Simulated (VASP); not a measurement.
Wanted: the native input for a VASP 6.6.1 run.

```
Task                   : relaxation of cell and atoms
Functional             : PBE
Potentials or basis    : VASP PAW PBE potentials, release 64 (Bi_d, Se)
Cutoff                 : 600 eV
k mesh                 : 6 × 6 × 12
Occupations            : gaussian, width 0.1 eV
Spin                   : no spin polarisation
Dipole correction      : no
Further INCAR settings : ALGO = Normal; EDIFF = 1e-06; IBRION = 2; EDIFFG = -0.01; NSW = 100; ISIF = 3
```

The structure of Bi2Se3 lies in POSCAR:

```
Bi2Se3
1.0
    7.8786600955      0.0000000000      0.0000000000
   -3.9393300477      6.8231197905      0.0000000000
    0.0000000000      0.0000000000      3.1717783051
Bi Se
2 3
Direct
    0.3333333333      0.6666666667      0.5000000000
    0.6666666667      0.3333333333      0.5000000000
    0.2790882295      0.0000000000      0.5000000000
    0.0000000000      0.2790882295      0.5000000000
    0.7209117705      0.7209117705      0.5000000000
```

The cell was generated, and may not be a known phase.

These files were run (other wordings do the same):

INCAR

```
SYSTEM = Bi2Se3
ALGO = Normal ; EDIFF = 1E-6
EDIFFG = -0.01 ; ENCUT = 600
GGA = PE ; IBRION = 2
ISIF = 3 ; ISMEAR = 0
LASPH = .TRUE. ; LCHARG = .FALSE.
LREAL = .FALSE. ; LWAVE = .FALSE.
NELM = 60 ; NSW = 100
PREC = Accurate ; SIGMA = 0.1
```

KPOINTS

```
k-points
0
G
  6 6 12
  0 0 0
```

Potentials or basis: VASP PAW PBE potentials, release 64 (Bi_d, Se).

The run is started by

```sh
$ cat potpaw_PBE.64/Bi_d/POTCAR potpaw_PBE.64/Se/POTCAR > POTCAR
$ mpirun -np 1 vasp_std > vasp.out
```

Results of the run:

```yaml
Pressure_after_relaxing: 0.0 GPa
Largest_force_after_relaxing: 0.004 eV/Å
Band_gap_on_the_k_mesh: zero (bands 24 and 25 overlap by 2.52 eV)
```

Caveat: the relaxation stopped at its first step, so nothing moved; spin-orbit coupling is left out, which moves the levels of the heavy elements.

It took 120 s on 1 thread of Intel(R) Xeon(R) 6975P-C (Granite Rapids), on a shared host, peak memory 0.48 GiB.
